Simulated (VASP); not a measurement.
# Cu (Fm-3m) in VASP: further runs

Cu is run at these levels: PBEsol; tasks: single point.

All numbers are computed with VASP 6.6.1; they aren't measurements. Logs are shortened: lines on timing, memory, paths and dates and some standing lists are left out, and cuts for length are marked.

## Step 1: The cell of the first run

It takes space group Fm-3m (No. 225, cubic). The conventional cell has a = 3.563 Å, b = 3.563 Å, c = 3.563 Å, α = 90.00°, β = 90.00°, γ = 90.00°. Within 3.3 Å of Cu (site symmetry m-3m) lie 12 Cu at 2.52 Å.

## Step 2: Single point, PBEsol

INCAR reads:

```
SYSTEM = Cu
PREC = Accurate
ENCUT = 520
EDIFF = 1E-7
ISMEAR = 0
SIGMA = 0.15
LREAL = .False.
LASPH = .True.
NELM = 100
ALGO = Fast
ISIF = 2
LWAVE = .False.
LCHARG = .True.
GGA = PS
LELF = .True.
LVHAR = .True.
NBANDS = 42
```

KPOINTS reads:

```
Automatic mesh
0
Gamma
  27 27 5
  0 0 0
```

POSCAR reads:

```
Cu
1.0
    1.7816860089     -1.7816860089      0.0000000000
    1.7816860089      0.0000000000     -1.7816860089
    7.1267440355      7.1267440355      7.1267440355
Cu
6
Direct
    0.6666666667      0.6666666667      0.1666666667
    0.0000000000      0.0000000000      0.0000000000
    0.3333333333      0.3333333333      0.3333333333
    0.6666666667      0.6666666667      0.6666666667
    0.0000000000      0.0000000000      0.5000000000
    0.3333333333      0.3333333333      0.8333333333
```

Potentials or basis: VASP PAW PBE potentials, release 64 (Cu).

On the command line:

```bash
$ cat potpaw_PBE.64/Cu/POTCAR > POTCAR
$ mpirun -np 1 vasp_std > vasp.out
```

OUTCAR:

```text
SYSTEM = Cu
   PREC = Accurate
   ENCUT = 520
   EDIFF = 1E-7
   ISMEAR = 0
   LREAL = .False.
   LASPH = .True.
   NELM = 100
   ISIF = 2
   GGA = PS

 ion  position               nearest neighbor table
   1  0.667  0.667  0.167-   3 2.52   3 2.52   3 2.52   2 2.52   2 2.52   2 2.52
   2  0.000  0.000  0.000-   1 2.52   6 2.52   1 2.52   1 2.52   6 2.52   6 2.52
   3  0.333  0.333  0.333-   1 2.52   1 2.52   1 2.52   5 2.52   5 2.52   5 2.52
   4  0.667  0.667  0.667-   6 2.52   6 2.52   6 2.52   5 2.52   5 2.52   5 2.52
   5  0.000  0.000  0.500-   3 2.52   4 2.52   4 2.52   4 2.52   3 2.52   3 2.52
   6  0.333  0.333  0.833-   4 2.52   4 2.52   4 2.52   2 2.52   2 2.52   2 2.52

  LATTYP: Found a hexagonal cell.
 ALAT       =     2.5196845177
 C/A-ratio  =     4.8989794855

  Lattice vectors:

 A1 = (  -1.7816860089,   0.0000000000,   1.7816860089)
 A2 = (   1.7816860089,  -1.7816860089,   0.0000000000)
 A3 = (   7.1267440355,   7.1267440355,   7.1267440355)

Analysis of symmetry for initial positions (statically):
=====================================================================
 Subroutine PRICEL returns following result:

  LATTYP: Found a face centered cubic cell.
 ALAT       =     3.5633720183

  Lattice vectors:

 A1 = (  -1.7816860092,  -1.7816860091,  -0.0000000002)
 A2 = (  -0.0000000011,  -1.7816860094,   1.7816860084)
 A3 = (  -1.7816860089,   0.0000000000,   1.7816860089)

   6 primitive cells build up your supercell.

 Routine SETGRP: Setting up the symmetry group for a
 hexagonal supercell.

 Subroutine GETGRP returns: Found 12 space group operations
 (whereof 12 operations were pure point group operations)
 out of a pool of 24 trial point group operations.

The static configuration has the point symmetry D_3d.

Analysis of symmetry for dynamics (positions and initial velocities):
=====================================================================
 Subroutine PRICEL returns following result:

  LATTYP: Found a face centered cubic cell.
 ALAT       =     3.5633720183

  Lattice vectors:

 A1 = (  -1.7816860092,  -1.7816860091,  -0.0000000002)
 A2 = (  -0.0000000011,  -1.7816860094,   1.7816860084)
 A3 = (  -1.7816860089,   0.0000000000,   1.7816860089)

   6 primitive cells build up your supercell.

 Routine SETGRP: Setting up the symmetry group for a
 hexagonal supercell.

[... 102 lines left out ...]
   EDIFF  = 0.1E-06   stopping-criterion for ELM
   LREAL  =      F    real-space projection
   EDIFFG = 0.1E-05   stopping-criterion for IOM
   NSW    =      0    number of steps for IOM
   IBRION =     -1    ionic relax: 0-MD 1-quasi-New 2-CG
   NFREE  =      0    steps in history (QN), initial steepest desc. (CG)
   ISIF   =      2    stress and relaxation
   ISYM   =      2    0-nonsym 1-usesym 2-fastsym
   POTIM  = 0.5000    time-step for ionic-motion
   TEBEG  =    0.0;   TEEND  =   0.0 temperature during run
   PSTRESS=    0.0 pullay stress
   NELECT =      66.0000    total number of electrons
   NUPDOWN=      -1.0000    fix difference up-down
   EMIN   =  10.00;   EMAX   =-10.00  energy-range for DOS
   EFERMI =   0.00;   METHOD = LEGACY
   ISMEAR =     0;   SIGMA  =   0.15  broadening in eV -4-tet -1-fermi 0-gaus
   EFERMI_NEDOS =   21; number of points for ismear=-14 and -15
   IALGO  =     68    algorithm
   IMIX   =      4    mixing-type and parameters
     AMIX     =   0.40;   BMIX     =  1.00
     AMIX_MAG =   1.60;   BMIX_MAG =  1.00
  volume/ion in A,a.u.               =      11.31        76.33
  Fermi-wavevector in a.u.,A,eV,Ry     =   1.621927  3.064997 35.792115  2.630646
  Thomas-Fermi vector in A             =   2.715623
   LORBIT       =      0    0 simple, 1 ext, 2 COOP (PROOUT), +10 PAW based schemes
   GGA     = PS    functional components
   LHFCALC =     F    Hartree Fock is set to
   AEXX    =    0.0000 exact exchange contribution
   IVDW    =     0    specifies the selected vdW correction
   LEPSILON=     F    determine dielectric tensor
   LRPA    =     F    only Hartree local field effects (RPA)
 non-spin polarized calculation
 RMM-DIIS sequential band-by-band and
 Gauss-broadening in eV      SIGMA  =   0.15
  energy-cutoff  :      520.00
  volume of cell :       67.87
 maximum number of plane-waves:      1852
   NGX =  9   NGY =  9   NGZ = 45

 number of electron      65.9999962 magnetization

 Free energy of the ion-electron system (eV)
  ---------------------------------------------------
  ext. energy  EPLUGINS =         0.00000000
  ---------------------------------------------------
  free energy    TOTEN  =       -25.85922611 eV

  energy without entropy =      -25.83755150  energy(sigma->0) =      -25.84838880

 E-fermi :   7.9565     XC(G=0): -13.1619

 val. band max:        7.9513952128   @ k =   0.3704   0.4074   0.4000
 cond. band min:       7.9577687948   @ k =   0.4444   0.4444   0.4000
 fundamental gap:      0.0063735820
 Fermi energy:         7.9565475119

 k-point     1 :       0.0000    0.0000    0.0000
  band No.  band energies     occupation
      1      -1.7782      2.00000
      2      -0.7593      2.00000
      3      -0.7592      2.00000
      4       1.6766      2.00000
      5       1.6766      2.00000
      6       2.6027      2.00000
[... 1069 lines left out ...]
     41      16.7038      0.00000
     42      17.3325      0.00000

 [... further k-points ...]

------------------------ aborting loop because EDIFF is reached ----------------------------------------

  FORCE on cell =-STRESS in cart. coord.  units (eV):
  Direction    XX          YY          ZZ          XY          YZ          ZX
  --------------------------------------------------------------------------------------
  -------------------------------------------------------------------------------------
  Total        0.3360226      0.3360226      0.3360226     -0.0002558     -0.0002558     -0.0002558
  in kB        7.9323946      7.9323946      7.9323946     -0.0060382     -0.0060382     -0.0060382
  external PRESSURE =       7.9323946 kB  Pullay stress =       0.0000000 kB

 VOLUME and BASIS-vectors are now :
 -----------------------------------------------------------------------------
  energy-cutoff  :      520.00
  volume of cell :       67.87
      direct lattice vectors                 reciprocal lattice vectors
     1.781686009 -1.781686009  0.000000000     0.187088708 -0.374177416  0.187088708
     1.781686009  0.000000000 -1.781686009     0.187088708  0.187088708 -0.374177416
     7.126744035  7.126744035  7.126744035     0.046772177  0.046772177  0.046772177

 POSITION                                       TOTAL-FORCE (eV/Angst)
 -----------------------------------------------------------------------------------
      3.56337      0.00000      0.00000        -0.000000      0.000000      0.000000
      0.00000      0.00000      0.00000        -0.000000     -0.000000     -0.000000
      3.56337      1.78169      1.78169         0.000000     -0.000000     -0.000000
      7.12674      3.56337      3.56337        -0.000000      0.000000      0.000000
      3.56337      3.56337      3.56337        -0.000000     -0.000000     -0.000000
      7.12674      5.34506      5.34506         0.000000     -0.000000     -0.000000
 -----------------------------------------------------------------------------------
    total drift:                                0.000000      0.000000      0.000000

  FREE ENERGIE OF THE ION-ELECTRON SYSTEM (eV)
  ---------------------------------------------------
  free  energy   TOTEN  =       -25.8592261131 eV

  energy  without entropy=      -25.8375514956  energy(sigma->0) =      -25.84838880
```

OSZICAR:

```text
N       E                     dE             d eps       ncg     rms          rms(c)
DAV:   1     0.565080293510E+03    0.56508E+03   -0.28666E+04 30452   0.285E+03
DAV:   2     0.370250320574E+02   -0.52806E+03   -0.50944E+03 29148   0.459E+02
DAV:   3    -0.302427575694E+02   -0.67268E+02   -0.61685E+02 29752   0.217E+02
DAV:   4    -0.324302142216E+02   -0.21875E+01   -0.21733E+01 33786   0.554E+01
DAV:   5    -0.324639625378E+02   -0.33748E-01   -0.33738E-01 35400   0.697E+00    0.207E+01
RMM:   6    -0.279139006858E+02    0.45501E+01   -0.58239E+01 31330   0.993E+01    0.106E+01
RMM:   7    -0.258816890376E+02    0.20322E+01   -0.11463E+01 30916   0.467E+01    0.206E+00
RMM:   8    -0.258582942517E+02    0.23395E-01   -0.63469E-01 32284   0.406E+00    0.372E-01
RMM:   9    -0.258576409215E+02    0.65333E-03   -0.87513E-02 33092   0.377E+00    0.115E-01
RMM:  10    -0.258592299331E+02   -0.15890E-02   -0.16525E-02 34276   0.718E-01    0.553E-02
RMM:  11    -0.258592147337E+02    0.15199E-04   -0.11559E-03 35765   0.332E-01    0.592E-02
RMM:  12    -0.258592206189E+02   -0.58852E-05   -0.63383E-04 36568   0.186E-01    0.117E-02
RMM:  13    -0.258592291403E+02   -0.85214E-05   -0.82872E-05 34152   0.545E-02    0.119E-02
RMM:  14    -0.258592292532E+02   -0.11286E-06   -0.80214E-06 35570   0.231E-02    0.152E-02
RMM:  15    -0.258592288077E+02    0.44543E-06   -0.39042E-06 35598   0.148E-02    0.126E-02
RMM:  16    -0.258592263364E+02    0.24713E-05   -0.31766E-06 31790   0.224E-02    0.662E-03
RMM:  17    -0.258592260799E+02    0.25650E-06   -0.81420E-07 29722   0.897E-03    0.445E-03
RMM:  18    -0.258592261131E+02   -0.33175E-07   -0.73916E-07 28027   0.782E-03
   1 F= -.25859226E+02 E0= -.25848389E+02  d E =-.216746E-01
```

stdout:

```text
POSCAR found type information on POSCAR Cu
 POSCAR found :  1 types and       6 ions
 scaLAPACK will be used
 -----------------------------------------------------------------------------
|                                                                             |
|                                                                             |
|     You enforced a specific xc type in the INCAR file but a different       |
|     I HOPE YOU KNOW WHAT YOU ARE DOING!                                     |
|                                                                             |
 -----------------------------------------------------------------------------

 LDA part: xc-table for (Slater+PW92), standard interpolation
 POSCAR, INCAR and KPOINTS ok, starting setup
 FFT: planning ... GRIDC
 FFT: planning ... GRID_SOFT
 FFT: planning ... GRID
 WAVECAR not read
 entering main loop
WARNING in EDDRMM: call to ZHEGV failed, returncode =   8  4     40
WARNING in EDDRMM: call to ZHEGV failed, returncode =   8  4     40
WARNING in EDDRMM: call to ZHEGV failed, returncode =   8  4     41
WARNING in EDDRMM: call to ZHEGV failed, returncode =   6  3     39
WARNING in EDDRMM: call to ZHEGV failed, returncode =   8  4     40
WARNING in EDDRMM: call to ZHEGV failed, returncode =   6  3     42
WARNING in EDDRMM: call to ZHEGV failed, returncode =   6  3     40
WARNING in EDDRMM: call to ZHEGV failed, returncode =   8  4     39
 num prob WARNING in EDDRMM: call to ZHEGV failed, returncode =   8  4     42
WARNING in EDDRMM: call to ZHEGV failed, returncode =   8  4     42
 num prob  num prob  num prob  num prob  num prob WARNING in EDDRMM: call to ZHEGV failed, returncode =   8  4     42
 num prob RMM:  18    -0.258592261131E+02   -0.33175E-07   -0.73916E-07 28027   0.782E-03
```

Run time: 11 min. Hardware: 1 thread of AMD EPYC 9R45 (Zen 5), shared host; peak memory 0.67 GiB.

Results:

```yaml
Free_energy: -25.8592 eV
Pressure: 0.8 GPa
Band_gap_on_the_k_mesh: zero (bands 33 and 34 overlap by 5.26 eV)
```

Caveat: the PAW data sets were made with another functional, which shifts forces and pressure a little.

## Step 3: Single point, PBEsol

INCAR reads:

```
SYSTEM = Cu
ALGO = Fast
EDIFF = 1E-6
ENCUT = 520
GGA = PS
ISIF = 2
ISMEAR = 0
ISYM = 0
LASPH = .TRUE.
LCHARG = .FALSE.
LREAL = .FALSE.
LWAVE = .FALSE.
NBANDS = 12
NELM = 60
PREC = Accurate
SIGMA = 0.1
```

KPOINTS reads:

```
k-points
0
G
  14 10 27
  0 0 0
```

POSCAR reads:

```
Cu
1.0
    2.5196845177      0.0000000000      0.0000000000
    0.0000000000      3.5633720178      0.0000000000
    1.2598422588      1.7816860089      1.2598422588
Cu
1
Direct
    0.0000000000      0.0000000000      0.0000000000
```

Potentials or basis: VASP PAW PBE potentials, release 64 (Cu).

On the command line:

```bash
$ cat potpaw_PBE.64/Cu/POTCAR > POTCAR
$ mpirun -np 1 vasp_std > vasp.out
```

OUTCAR:

```text
SYSTEM = Cu
   EDIFF = 1E-6
   ENCUT = 520
   GGA = PS
   ISIF = 2
   ISMEAR = 0
   ISYM = 0
   LASPH = .TRUE.
   LREAL = .FALSE.
   NELM = 60
   PREC = Accurate

 ion  position               nearest neighbor table
   1  0.000  0.000  0.000-

IMPORTANT INFORMATION: All symmetrisations will be switched off!
NOSYMM: (Re-)initialisation of all symmetry stuff for point group C_1.

----------------------------------------------------------------------------------------

                                     Primitive cell

  volume of cell :      11.3116

  direct lattice vectors                    reciprocal lattice vectors
     2.519684518  0.000000000  0.000000000     0.396875082  0.000000000 -0.396875082
     0.000000000  3.563372018  0.000000000     0.000000000  0.280633062 -0.396875082
     1.259842259  1.781686009  1.259842259     0.000000000  0.000000000  0.793750164

  length of vectors
     2.519684518  3.563372018  2.519684518     0.561266124  0.486070721  0.793750164

  position of ions in fractional coordinates (direct lattice)
     0.000000000  0.000000000  0.000000000

  ion indices of the primitive-cell ions
   primitive index   ion index
                 1           1
[... 155 lines left out ...]
      4       4.7829      2.00000
      5       5.6704      2.00000
      6       5.6718      2.00000
      7      30.8732      0.00000
      8      33.8244      0.00000
      9      33.8249      0.00000
     10      33.8252      0.00000
     11      36.3428      0.00000
     12      36.3435      0.00000
[... 331 lines left out ...]
 k-point    24 :       0.0714    0.2000   -0.0000
  band No.  band energies     occupation
      1       0.5199      2.00000
      2       4.4187      2.00000
      3       4.9490      2.00000
      4       5.0117      2.00000
      5       5.6756      2.00000
      6       5.8823      2.00000
      7      20.9740      0.00000
      8      29.1334      0.00000
      9      29.6943      0.00000
     10      33.2641      0.00000
     11      35.4788      0.00000
     12      38.7858      0.00000

 [... further k-points ...]

------------------------ aborting loop because EDIFF is reached ----------------------------------------

  FORCE on cell =-STRESS in cart. coord.  units (eV):
  Direction    XX          YY          ZZ          XY          YZ          ZX
  --------------------------------------------------------------------------------------
  -------------------------------------------------------------------------------------
  Total        0.0685392      0.0509885      0.0243565     -0.0071422      0.0092317      0.0029815
  in kB        9.7079227      7.2220234      3.4498684     -1.0116253      1.3075862      0.4223017
  external PRESSURE =       6.7932715 kB  Pullay stress =       0.0000000 kB

 VOLUME and BASIS-vectors are now :
 -----------------------------------------------------------------------------
  energy-cutoff  :      520.00
  volume of cell :       11.31
      direct lattice vectors                 reciprocal lattice vectors
     2.519684518  0.000000000  0.000000000     0.396875082  0.000000000 -0.396875082
     0.000000000  3.563372018  0.000000000     0.000000000  0.280633062 -0.396875082
     1.259842259  1.781686009  1.259842259     0.000000000  0.000000000  0.793750164

 POSITION                                       TOTAL-FORCE (eV/Angst)
 -----------------------------------------------------------------------------------
      0.00000      0.00000      0.00000        -0.000002     -0.000003      0.000002
 -----------------------------------------------------------------------------------
    total drift:                               -0.000002     -0.000003      0.000002

  FREE ENERGIE OF THE ION-ELECTRON SYSTEM (eV)
  ---------------------------------------------------
  free  energy   TOTEN  =        -4.3083607523 eV

  energy  without entropy=       -4.3065995819  energy(sigma->0) =       -4.30748017
```

OSZICAR:

```text
N       E                     dE             d eps       ncg     rms          rms(c)
DAV:   1     0.417632114350E+02    0.41763E+02   -0.53760E+03 50640   0.155E+03
DAV:   2    -0.407234187202E+01   -0.45836E+02   -0.42298E+02 46880   0.206E+02
DAV:   3    -0.540110000567E+01   -0.13288E+01   -0.13197E+01 52756   0.400E+01
DAV:   4    -0.540902573706E+01   -0.79257E-02   -0.79247E-02 51376   0.272E+00
DAV:   5    -0.540909539070E+01   -0.69654E-04   -0.69653E-04 53400   0.261E-01    0.843E+00
RMM:   6    -0.470220377212E+01    0.70689E+00   -0.36142E+00 56848   0.353E+01    0.462E+00
RMM:   7    -0.432488152057E+01    0.37732E+00   -0.51488E-01 56422   0.128E+01    0.105E+00
RMM:   8    -0.430989318283E+01    0.14988E-01   -0.15525E-02 58093   0.134E+00    0.278E-01
RMM:   9    -0.430831880950E+01    0.15744E-02   -0.29042E-03 59286   0.992E-01    0.201E-02
RMM:  10    -0.430835320273E+01   -0.34393E-04   -0.45408E-04 59562   0.308E-01    0.182E-02
RMM:  11    -0.430835977845E+01   -0.65757E-05   -0.80731E-05 62657   0.101E-01    0.852E-03
RMM:  12    -0.430836052940E+01   -0.75095E-06   -0.10064E-05 56674   0.362E-02    0.682E-04
RMM:  13    -0.430836075232E+01   -0.22292E-06   -0.14541E-06 41623   0.122E-02
   1 F= -.43083608E+01 E0= -.43074802E+01  d E =-.176117E-02
```

It took 2.4 min on 1 thread of Intel Xeon 6975P-C (Granite Rapids), shared host; peak memory 0.36 GiB.

What came out:

```
Free energy            : -4.3084 eV
Pressure               : 0.7 GPa
Band gap on the k mesh : zero (an odd number of electrons rules out a gap without spin polarisation)
```

Caveat: the PAW data sets were made with another functional, which shifts forces and pressure a little.
